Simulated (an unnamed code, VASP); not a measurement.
## One calculation of Zr3O, two programs

File INCAR:

```
SYSTEM = Zr3O
PREC = Accurate
ENCUT = 520
EDIFF = 1E-6
ISMEAR = 0
SIGMA = 0.15
LREAL = .False.
LASPH = .True.
NELM = 100
ALGO = Normal
ISIF = 2
LWAVE = .False.
LCHARG = .False.
GGA = PS
NBANDS = 52
```

File KPOINTS:

```
regular mesh
0
Gamma
  12 12 8
  0 0 0
```

Contents of POSCAR:

```
Zr3O
1.0
    5.5833920356      0.0000000000      0.0000000000
   -2.7916960178      4.8353593421      0.0000000000
    0.0000000000      0.0000000000      5.5684077044
Zr O
6 2
Direct
    0.3393912867      0.0000000000      0.0000000000
    0.3393912867      0.3393912867      0.5000000000
    0.0000000000      0.3393912867      0.0000000000
    0.6606087133      0.0000000000      0.5000000000
    0.6606087133      0.6606087133      0.0000000000
    0.0000000000      0.6606087133      0.5000000000
    0.3333333333      0.6666666667      0.2500000000
    0.6666666667      0.3333333333      0.7500000000
```

Input for the unnamed code:

```yaml
crystal:
  lattice:
    - [5.5833920356, 0.0, 0.0]
    - [-2.7916960178, 4.8353593421, 0.0]
    - [0.0, 0.0, 5.5684077044]
  atoms:
    - { symbol: Zr, position: [0.3393912867, 0.0, 0.0] }
    - { symbol: Zr, position: [0.3393912867, 0.3393912867, 0.5] }
    - { symbol: Zr, position: [0.0, 0.3393912867, 0.0] }
    - { symbol: Zr, position: [0.6606087133, 0.0, 0.5] }
    - { symbol: Zr, position: [0.6606087133, 0.6606087133, 0.0] }
    - { symbol: Zr, position: [0.0, 0.6606087133, 0.5] }
    - { symbol: O, position: [0.3333333333, 0.6666666667, 0.25] }
    - { symbol: O, position: [0.6666666667, 0.3333333333, 0.75] }
basis:
  ecutwfc: 420
kpoints:
  mp_grid: { grid: [12, 12, 8] }
hamiltonian:
  xc: pbesol
scf:
  occupations: { method: gaussian, width: 0.15 }
output:
  forces: true
  stress: true
  eigenvalues: true
  write_density: true
  write_potential: true
  elf: true
  volumetric_format: npy
```

Change from the starting cell: strain +0.000 along x and y, +0.080 along z, atoms carried along.

Alike in both runs: task single point; functional PBEsol; k mesh 12 × 12 × 8; occupations gaussian, width 0.15 eV; no spin polarisation.

```csv
,VASP,unnamed code
version,VASP 6.6.1,unnamed code
potentials or method,"VASP PAW PBE potentials, release 64 (Zr_sv, O)","scalar-relativistic, plane waves, PAW"
plane-wave cutoff (eV),520,420
valence electrons in the cell,84,84
```

VASP gave:

```
gap on the k mesh at the Fermi level (eV)                     : none
pressure (GPa)                                                : -9.6
traceless stress, the component that is largest in VASP (GPa) : -5.46
rms of the force components (eV/Å)                            : 0.104
```

**Question.** What did the unnamed code give for the same quantities?

**Answer.** gap on the k mesh at the Fermi level (eV): none; pressure (GPa): -9.7; traceless stress, the component that is largest in VASP (GPa): -5.47; rms of the force components (eV/Å): 0.110.

VASP's potentials were made for PBE, not for PBEsol. Atom by atom the forces differ by 0.006 eV/Å (rms over components). A gap of «none» marks a metal or a gap that the smearing closes.

How long it took:

|  | unnamed code | VASP |
| --- | --- | --- |
| wall time | 19 s | not given |
| run on | 2 threads | 1 core |
| processor | Intel Xeon 6975P-C (Granite Rapids) | AMD EPYC 9R45 (Zen 5) |
| launch command | `dft run input.yaml --threads 2 --pin off --max-ram 5120MiB --backend cpu --events-out ev --progress --plain --runs-dir out` | `mpirun -np 1 vasp_std > vasp.out` |

Each time is that of a single run on a shared host, so it is rough. A run may also have computed things that aren't shown. The unnamed code was a development build.
